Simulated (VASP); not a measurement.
# CaSiH6 (P-1) in VASP: single point with PBEsol

Aim: the single point of CaSiH6 with PBEsol.

All numbers are computed with VASP 6.6.1; they aren't measurements. Logs are shortened: lines on timing, memory, paths and dates and some standing lists are left out, and cuts for length are marked.

## (1) The cell of the first run

The typed cell holds 8 atoms: a = 3.998 Å, b = 4.284 Å, c = 4.664 Å, α = 77.16°, β = 60.37°, γ = 80.31°.

## (2) Single point, PBEsol

Contents of INCAR:

```
SYSTEM = CaSiH6
PREC = Accurate ; ENCUT = 520
EDIFF = 1E-6 ; ISMEAR = -1
SIGMA = 0.05 ; LREAL = .False.
LASPH = .True. ; NELM = 100
ALGO = Normal ; ISIF = 2
LWAVE = .False. ; LCHARG = .False.
GGA = PS ; NBANDS = 20
```

Contents of KPOINTS:

```
regular mesh
0
Gamma
  4 4 4
  0 0 0
```

Contents of POSCAR:

```
CaSiH6
1.0
   -0.3150345148      3.2497287080      2.3072248711
    3.1202115474     -0.8133987790      2.8211428946
    2.9304051518      3.5727696462     -0.6366844155
Ca Si H
1 1 6
Direct
    0.4997306456      0.5021994283      0.4970976143
   -0.0002659897      0.0021977597     -0.0029011866
    0.5506625076      0.0682340165      0.2436590042
    0.4488042122      0.9361594051      0.7505407210
    0.0486464103      0.7589183673      0.2989300376
    0.9508224977      0.2454755979      0.6952663409
    0.1086136298      0.2930331214      1.0893184702
    0.8908545142      0.7113615923     -0.0951199587
```

Potentials or basis: VASP PAW PBE potentials, release 64 (Ca_sv, Si, H).

The run is started by

```bash
$ cat potpaw_PBE.64/Ca_sv/POTCAR potpaw_PBE.64/Si/POTCAR potpaw_PBE.64/H/POTCAR > POTCAR
$ mpirun -np 1 vasp_std > vasp.out
```

OUTCAR:

```text
SYSTEM = CaSiH6
   PREC = Accurate
   ENCUT = 520
   EDIFF = 1E-6
   ISMEAR = -1
   LREAL = .False.
   LASPH = .True.
   NELM = 100
   ISIF = 2
   GGA = PS

 ion  position               nearest neighbor table
   1  0.500  0.502  0.497-   2 2.94   2 2.94
   2  1.000  0.002  0.997-   7 1.59   8 1.59   4 1.60   3 1.60   5 1.63   6 1.63   1 2.94   1 2.94

   3  0.551  0.068  0.244-   2 1.60
   4  0.449  0.936  0.751-   2 1.60
   5  0.049  0.759  0.299-   2 1.63
   6  0.951  0.245  0.695-   2 1.63
   7  0.109  0.293  0.089-   2 1.59
   8  0.891  0.711  0.905-   2 1.59

  LATTYP: Found a triclinic cell.
 ALAT       =    11.0973132569
 B/A-ratio  =     0.6754026955
 C/A-ratio  =     1.2571179965
 COS(alpha) =     0.0095093845
 COS(beta)  =     0.5582846362
 COS(gamma) =     0.8328756676

  Lattice vectors:

 A1 = (  -8.9810218510,  -6.3321405134,  -1.5477740636)
 A2 = (  -2.6153706370,  -6.8224983542,  -1.6705404556)
 A3 = ( -13.0463369428,   4.2304443896,   2.5527576551)

Analysis of symmetry for initial positions (statically):
=====================================================================
 Subroutine PRICEL returns:
 Original cell was already a primitive cell.

 Routine SETGRP: Setting up the symmetry group for a
 triclinic supercell.

 Subroutine GETGRP returns: Found  1 space group operations
 (whereof  1 operations were pure point group operations)
 out of a pool of  2 trial point group operations.

The static configuration has the point symmetry C_1 .

Analysis of symmetry for dynamics (positions and initial velocities):
=====================================================================
 Subroutine PRICEL returns:
 Original cell was already a primitive cell.

 Routine SETGRP: Setting up the symmetry group for a
 triclinic supercell.

 Subroutine GETGRP returns: Found  1 space group operations
 (whereof  1 operations were pure point group operations)
 out of a pool of  2 trial point group operations.

The dynamic configuration has the point symmetry C_1 .

 Subroutine INISYM returns: Found  1 space group operations
 (whereof  1 operations are pure point group operations),
 and found     1 'primitive' translations

----------------------------------------------------------------------------------------

                                     Primitive cell

  volume of cell :      67.5538

  direct lattice vectors                    reciprocal lattice vectors
    -0.315034515  3.249728708  2.307224871    -0.141537771  0.151785400  0.200305290
     3.120211547 -0.813398779  2.821142895     0.152652159 -0.097115563  0.157630899
     2.930405152  3.572769646 -0.636684415     0.163494010  0.119723629 -0.146306961

  length of vectors
     3.997908206  4.284411851  4.664474712     0.288433627  0.239961694  0.249939524

  position of ions in fractional coordinates (direct lattice)
     0.499730646  0.502199428  0.497097614
     0.999734010  0.002197760  0.997098813
     0.550662508  0.068234016  0.243659004
     0.448804212  0.936159405  0.750540721
     0.048646410  0.758918367  0.298930038
     0.950822498  0.245475598  0.695266341
     0.108613630  0.293033121  0.089318470
     0.890854514  0.711361592  0.904880041

  ion indices of the primitive-cell ions
   primitive index   ion index
                 1           1
                 2           2
                 3           3
                 4           4
                 5           5
                 6           6
                 7           7
                 8           8

----------------------------------------------------------------------------------------

 KPOINTS: regular mesh

Automatic generation of k-mesh.
 Grid dimensions read from file:
 generate k-points for:    4    4    4

 Generating k-lattice:

  Cartesian coordinates                     Fractional coordinates (reciprocal lattice)
    -0.035384443  0.037946350  0.050076322     0.250000000  0.000000000 -0.000000000
     0.038163040 -0.024278891  0.039407725     0.000000000  0.250000000 -0.000000000
     0.040873502  0.029930907 -0.036576740     0.000000000 -0.000000000  0.250000000

  Length of vectors
     0.072108407  0.059990423  0.062484881

  Shift w.r.t. Gamma in fractional coordinates (k-lattice)
     0.000000000  0.000000000  0.000000000

 Subroutine IBZKPT returns following result:
 ===========================================

 Found     36 irreducible k-points:

 Following reciprocal coordinates:
            Coordinates               Weight
  0.000000  0.000000  0.000000      1.000000
  0.250000 -0.000000 -0.000000      2.000000
  0.500000 -0.000000 -0.000000      1.000000
 -0.000000  0.250000  0.000000      2.000000
  0.250000  0.250000 -0.000000      2.000000
  0.500000  0.250000 -0.000000      2.000000
[... 16 lines left out ...]
  0.000000 -0.250000  0.250000      2.000000
  0.250000 -0.250000  0.250000      2.000000
 [... further k-points ...]
   k-points           NKPTS =     36   k-points in BZ     NKDIM =     36   number of bands    NBANDS=     20
   number of dos      NEDOS =    301   number of ions     NIONS =      8
   total plane-waves  NPLWV =  34560
   dimension x,y,z NGX =    30 NGY =   32 NGZ =   36
   dimension x,y,z NGXF=    60 NGYF=   64 NGZF=   72
   ions per type =               1   1   6
   NGX,Y,Z   is equivalent  to a cutoff of  12.47, 12.42, 12.83 a.u.
   NGXF,Y,Z  is equivalent  to a cutoff of  24.95, 24.83, 25.66 a.u.
 SYSTEM =  CaSiH6
   PREC   = accura    normal or accurate (medium, high low for compatibility)
   ISTART =      0    job   : 0-new  1-cont  2-samecut
   ICHARG =      2    charge: 1-file 2-atom 10-const
   ISPIN  =      1    spin polarized calculation?
   LNONCOLLINEAR =      F non collinear calculations
   LSORBIT =      F    spin-orbit coupling
   LASPH  =      T    aspherical Exc in radial PAW
   ENCUT  =  520.0 eV  38.22 Ry    6.18 a.u.   7.43  7.97  8.67*2*pi/ulx,y,z
   NELM   =    100;   NELMIN=  2; NELMDL= -5     # of ELM steps
   EDIFF  = 0.1E-05   stopping-criterion for ELM
   LREAL  =      F    real-space projection
   EDIFFG = 0.1E-04   stopping-criterion for IOM
   NSW    =      0    number of steps for IOM
   IBRION =     -1    ionic relax: 0-MD 1-quasi-New 2-CG
   NFREE  =      0    steps in history (QN), initial steepest desc. (CG)
   ISIF   =      2    stress and relaxation
   ISYM   =      2    0-nonsym 1-usesym 2-fastsym
   POTIM  = 0.5000    time-step for ionic-motion
   TEBEG  =    0.0;   TEEND  =   0.0 temperature during run
   PSTRESS=    0.0 pullay stress
   NELECT =      20.0000    total number of electrons
   NUPDOWN=      -1.0000    fix difference up-down
   EMIN   =  10.00;   EMAX   =-10.00  energy-range for DOS
   EFERMI =   0.00;   METHOD = LEGACY
   ISMEAR =    -1;   SIGMA  =   0.05  broadening in eV -4-tet -1-fermi 0-gaus
   EFERMI_NEDOS =   21; number of points for ismear=-14 and -15
   IALGO  =     38    algorithm
   IMIX   =      4    mixing-type and parameters
     AMIX     =   0.40;   BMIX     =  1.00
     AMIX_MAG =   1.60;   BMIX_MAG =  1.00
  volume/ion in A,a.u.               =       8.44        56.98
  Fermi-wavevector in a.u.,A,eV,Ry     =   1.091109  2.061897 16.197998  1.190519
  Thomas-Fermi vector in A             =   2.227348
   LORBIT       =      0    0 simple, 1 ext, 2 COOP (PROOUT), +10 PAW based schemes
   GGA     = PS    functional components
   LHFCALC =     F    Hartree Fock is set to
   AEXX    =    0.0000 exact exchange contribution
   IVDW    =     0    specifies the selected vdW correction
   LEPSILON=     F    determine dielectric tensor
   LRPA    =     F    only Hartree local field effects (RPA)
 non-spin polarized calculation
  energy-cutoff  :      520.00
  volume of cell :       67.55
 maximum number of plane-waves:      1837
 NGX is ok and might be reduce to    30

 number of electron      20.0000001 magnetization

 Free energy of the ion-electron system (eV)
  ---------------------------------------------------
  ext. energy  EPLUGINS =         0.00000000
  ---------------------------------------------------
  free energy    TOTEN  =       -29.04755866 eV

  energy without entropy =      -29.04755857  energy(sigma->0) =      -29.04755862

 E-fermi :   3.3858     XC(G=0):  -9.5152

 val. band max:        2.7261729786   @ k =  -0.0000   0.5000   0.5000
 cond. band min:       4.0390972778   @ k =   0.0000   0.0000   0.0000
 fundamental gap:      1.3129242992
 Fermi energy:         3.3857553026

 k-point     1 :       0.0000    0.0000    0.0000
  band No.  band energies     occupation
      1     -37.5612      2.00000
      2     -18.7214      2.00000
      3     -18.6678      2.00000
      4     -18.6215      2.00000
      5      -8.3005      2.00000
      6      -1.3304      2.00000
[... 12 lines left out ...]
     19      10.4595      0.00000
     20      11.4615      0.00000

 k-point     2 :       0.2500   -0.0000   -0.0000
  band No.  band energies     occupation
      1     -37.5582      2.00000
      2     -18.7333      2.00000
      3     -18.6681      2.00000
      4     -18.6669      2.00000
      5      -7.7062      2.00000
      6      -2.3226      2.00000
[... 12 lines left out ...]
     19      11.1894      0.00000
     20      11.5556      0.00000
[... 465 lines left out ...]
      3     -18.6964      2.00000
      4     -18.6238      2.00000
      5      -7.4554      2.00000
      6      -3.0984      2.00000
[... 12 lines left out ...]
     19      10.4026      0.00000
     20      11.7643      0.00000

 k-point    24 :       0.2500   -0.2500    0.2500
  band No.  band energies     occupation
      1     -37.5576      2.00000
      2     -18.7302      2.00000
      3     -18.6884      2.00000
      4     -18.6628      2.00000
      5      -7.3740      2.00000
      6      -3.0265      2.00000
[... 12 lines left out ...]
     19      10.6187      0.00000
     20      11.3064      0.00000

 [... further k-points ...]

------------------------ aborting loop because EDIFF is reached ----------------------------------------

  FORCE on cell =-STRESS in cart. coord.  units (eV):
  Direction    XX          YY          ZZ          XY          YZ          ZX
  --------------------------------------------------------------------------------------
  -------------------------------------------------------------------------------------
  Total       -0.0202521     -0.0393647      0.0147323     -0.0121885     -0.0016649     -0.0029511
  in kB       -0.4803200     -0.9336148      0.3494073     -0.2890743     -0.0394860     -0.0699906
  external PRESSURE =      -0.3548425 kB  Pullay stress =       0.0000000 kB

 VOLUME and BASIS-vectors are now :
 -----------------------------------------------------------------------------
  energy-cutoff  :      520.00
  volume of cell :       67.55
      direct lattice vectors                 reciprocal lattice vectors
    -0.315034515  3.249728708  2.307224871    -0.141537771  0.151785400  0.200305290
     3.120211547 -0.813398779  2.821142895     0.152652159 -0.097115563  0.157630899
     2.930405152  3.572769646 -0.636684415     0.163494010  0.119723629 -0.146306961

 POSITION                                       TOTAL-FORCE (eV/Angst)
 -----------------------------------------------------------------------------------
      2.86623      2.99152      2.25327         0.000003      0.000143      0.000004
      2.61381      6.80948      1.67797         0.000034     -0.000012      0.000001
      0.75345      2.60454      1.30787        -0.004457     -0.002641      0.001807
      4.97901      3.37853      3.19867         0.004435      0.002613     -0.001761
      3.22865      0.60879      2.06293         0.000172     -0.003047      0.006066
      2.50381      5.37427      2.44362        -0.000160      0.002963     -0.006115
      1.14185      0.43373      1.02042        -0.003665      0.002088     -0.001761
      4.59061      5.54934      3.48613         0.003638     -0.002107      0.001759
 -----------------------------------------------------------------------------------
    total drift:                               -0.000025      0.000148      0.000001

  FREE ENERGIE OF THE ION-ELECTRON SYSTEM (eV)
  ---------------------------------------------------
  free  energy   TOTEN  =       -29.0475586629 eV

  energy  without entropy=      -29.0475585684  energy(sigma->0) =      -29.04755862
```

Run time: 24 s. Hardware: 1 thread of Intel Xeon 6975P-C (Granite Rapids), shared host; peak memory 0.2 GiB.

Results:

```yaml
Free_energy: -29.0476 eV
Pressure: 0.0 GPa
Largest_force: 0.007 eV/Å
Band_gap_on_the_k_mesh: 1.31 eV (least direct gap 2.66 eV)
```

Forces in eV/Å, atoms in the order of the input:
```
Ca   0.000  0.000  0.000
Si   0.000  0.000  0.000
H   -0.004 -0.003  0.002
H    0.004  0.003 -0.002
H    0.000 -0.003  0.006
H    0.000  0.003 -0.006
H   -0.004  0.002 -0.002
H    0.004 -0.002  0.002
```

Caveat: the k points lie up to 0.44 Å⁻¹ apart; the PAW data sets were made with another functional, which shifts forces and pressure a little.
